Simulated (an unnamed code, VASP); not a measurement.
**One calculation of Hf4N, two programs**

The input INCAR:

```
  PREC = Accurate
  ENCUT = 600
  EDIFF = 1E-7
  ISMEAR = 0
  SIGMA = 0.1
  LREAL = F
  LASPH = T
  NELM = 100
  ALGO = Fast
  ISIF = 3
  LWAVE = F
  LCHARG = F
  GGA = PE
  IBRION = 2
  NSW = 100
  EDIFFG = -0.01
```

File KPOINTS:

```
regular mesh
0
Gamma
  6 6 6
```

POSCAR

```
Hf4N
1.0
    3.2165343957     -5.6343670156      0.0000000000
    3.2165343957      5.6343670156      0.0000000000
    0.0000000000      0.0000000000      5.1413880867
Hf N
8 2
Direct
    0.3335079661      0.6664920339      0.2603836103
    0.6664920339      0.3335079661      0.7396163897
    0.8335079661      0.1664920339      0.2396163897
    0.1664920339      0.8335079661      0.7603836103
    0.1734757487      0.3265242513      0.7500000000
    0.6734757487      0.8265242513      0.7500000000
    0.3265242513      0.1734757487      0.2500000000
    0.8265242513      0.6734757487      0.2500000000
    0.5000000000      0.5000000000      0.5000000000
    0.0000000000      0.0000000000      0.0000000000
```

Input for the unnamed code:

```yaml
crystal:
  lattice:
    - [3.2165344009, -5.6343670247, 0.0]
    - [3.2165344009, 5.6343670247, 0.0]
    - [0.0, 0.0, 5.141388063]
  atoms:
    - { symbol: Hf, position: [0.3335079651, 0.6664920349, 0.260383612] }
    - { symbol: Hf, position: [0.6664920349, 0.3335079651, 0.739616388] }
    - { symbol: Hf, position: [0.8335079651, 0.1664920349, 0.239616388] }
    - { symbol: Hf, position: [0.1664920349, 0.8335079651, 0.760383612] }
    - { symbol: Hf, position: [0.1734757491, 0.3265242509, 0.75] }
    - { symbol: Hf, position: [0.6734757491, 0.8265242509, 0.75] }
    - { symbol: Hf, position: [0.3265242509, 0.1734757491, 0.25] }
    - { symbol: Hf, position: [0.8265242509, 0.6734757491, 0.25] }
    - { symbol: "N", position: [0.5, 0.5, 0.5] }
    - { symbol: "N", position: [0.0, 0.0, 0.0] }
basis:
  ecutwfc: 420
kpoints:
  mp_grid: { grid: [6, 6, 6] }
hamiltonian:
  xc: pbe
scf:
  occupations: { method: gaussian, width: 0.1 }
output:
  forces: true
  stress: true
  eigenvalues: true
relax:
  adjacent_minimum: "off"
  f_tol: 0.01
  max_steps: 80
  cell: { stress_tol: 0.05 }
```

Alike in both runs: task relaxation of cell and atoms; functional PBE; k mesh 6 × 6 × 6; occupations gaussian, width 0.1 eV; no spin polarisation.

|  | VASP | unnamed code |
| --- | --- | --- |
| version | VASP 6.6.1 | unnamed code |
| potentials or method | VASP PAW PBE potentials, release 64 (Hf_pv, N) | scalar-relativistic, plane waves, PAW |
| plane-wave cutoff (eV) | 600 | 420 |
| valence electrons in the cell | 90 | 218 |

The unnamed code gave:

```
gap on the k mesh at the Fermi level, each at its own relaxed structure (eV)  : none
relaxed volume (Å³/atom)                                                      : 18.67
relaxed length of the cell vector where the two differ most in proportion (Å) : 5.159
```

Q: Which values does VASP return?

A: gap on the k mesh at the Fermi level, each at its own relaxed structure (eV): none; relaxed volume (Å³/atom): 18.58; relaxed length of the cell vector where the two differ most in proportion (Å): 5.149.

A gap of «none» marks a metal or a gap that the smearing closes. VASP's potentials hold 90 valence electrons a cell and the unnamed code's 218, so a difference there can come from the potentials and not from the codes.

Spin-orbit coupling is off throughout.

Cost of the runs:

|  | unnamed code | VASP |
| --- | --- | --- |
| wall time | 9.1 min | not given |
| run on | 1 thread | 1 core |
| processor | Arm Neoverse V1 | virtual AMD Turin |
| launch command | `dft run input.yaml --threads 1 --pin off --max-ram 2560MiB --backend cpu --events-out ev --progress --plain --runs-dir out` | `mpirun -np 1 vasp_std > vasp.out` |

Each time is that of a single run on a shared host, so it is rough. The unnamed code's time covers its whole relaxation, of 5 steps. The unnamed code was a development build.
